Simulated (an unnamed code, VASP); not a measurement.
# One calculation of Mg2Ti2O3, two programs

```
Mg Ti O
1.0
     6.27634    0.00000    0.00000
    -3.13817    5.43547    0.00000
     0.00000    0.00000    4.52020
Mg Ti O
2 2 3
Direct
  0.33333 0.66667 0.50000
  0.66667 0.33333 0.50000
  0.00000 0.00000 0.50000
  0.00000 0.00000 0.00000
  0.50000 0.00000 0.50000
  0.00000 0.50000 0.50000
  0.50000 0.50000 0.50000
```

Alike in both runs: functional PBE; k mesh 4 × 4 × 4; occupations gaussian, width 0.2 eV; collinear spin.

The unnamed code relaxed the structure, and its values are those at the end. VASP's run is a single point on that final structure, the one shown.

|  | VASP | unnamed code |
| --- | --- | --- |
| version | VASP 6.6.1 | unnamed code |
| potentials or method | VASP PAW PBE potentials, release 64 (Mg, Ti_sv, O) | scalar-relativistic, plane waves, PAW |
| plane-wave cutoff (eV) | 600 | 420 |
| valence electrons in the cell | 46 | 62 |

|  | VASP | unnamed code | unnamed code less VASP |
| --- | --- | --- | --- |
| gap on the k mesh at the Fermi level (eV) | none | none | - |
| pressure (GPa) | -0.1 | -0.1 | -0.02 |
| net moment per atom (μB) | 0.16 | 0.16 | 0.000 |
| size of the moment on the site where the two differ most (μB) | 0.55 | 0.45 | -0.098 |

Site moments also hang on the region over which each program counts them. A gap of «none» marks a metal or a gap that the smearing closes. VASP's potentials hold 46 valence electrons a cell and the unnamed code's 62, so a difference there can come from the potentials and not from the codes.

Cost of the runs:

|  | unnamed code | VASP |
| --- | --- | --- |
| wall time | 57 s | not given |
| run on | 1 thread | 1 core |
| processor | Intel Xeon 6975P-C (Granite Rapids) | virtual AMD Turin |
| launch command | `dft run input.yaml --threads 1 --pin off --max-ram 2560MiB --backend cpu --events-out ev --progress --plain --runs-dir out` | `mpirun -np 1 vasp_std > vasp.out` |

Each time is that of a single run on a host shared with other jobs, which can slow it. The unnamed code's time covers its whole relaxation, of 10 steps. The unnamed code was a development build. These times show the scale of the cost.
